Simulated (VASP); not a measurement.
InP, 2 atoms in the cell. Symmetry: I-4m2, No. 119, tetragonal system. The conventional cell has a = 4.198 Å, b = 4.198 Å, c = 5.812 Å, α = 90.00°, β = 90.00°, γ = 90.00°. Within 3.4 Å of In (site symmetry -4m2) lie 4 P at 2.55 Å. Within 3.4 Å of P (site symmetry -4m2) lie 4 In at 2.55 Å. 

| Item | Value |
| --- | --- |
| Program | VASP 6.6.1 |
| Task | single point |
| Functional | PBEsol |
| Potentials or basis | VASP PAW PBE potentials, release 64 (In_d, P) |
| Cutoff | 500 eV |
| k mesh | 10 × 10 × 10 |
| Occupations | gaussian, width 0.01 eV |
| Spin | no spin polarisation |
| Dipole correction | no |
| Further INCAR settings | ALGO = Normal; EDIFF = 1e-06; NBANDS = 16 |

Potentials or basis: VASP PAW PBE potentials, release 64 (In_d, P).

Command:

```sh
$ cat potpaw_PBE.64/In_d/POTCAR potpaw_PBE.64/P/POTCAR > POTCAR
$ mpirun -np 1 vasp_std > vasp.out
```

Hardware: 1 thread of Intel(R) Xeon(R) Platinum 8259CL CPU @ 2.50GHz (Skylake/Cascade Lake), with other jobs on the host.

Q: Estimate the wall time of this run.

A: Run time: 73 s on 1 thread of Intel(R) Xeon(R) Platinum 8259CL CPU @ 2.50GHz (Skylake/Cascade Lake), with other jobs on the host, peak memory 0.22 GiB. Counts: scf iterations 12, k points 102.
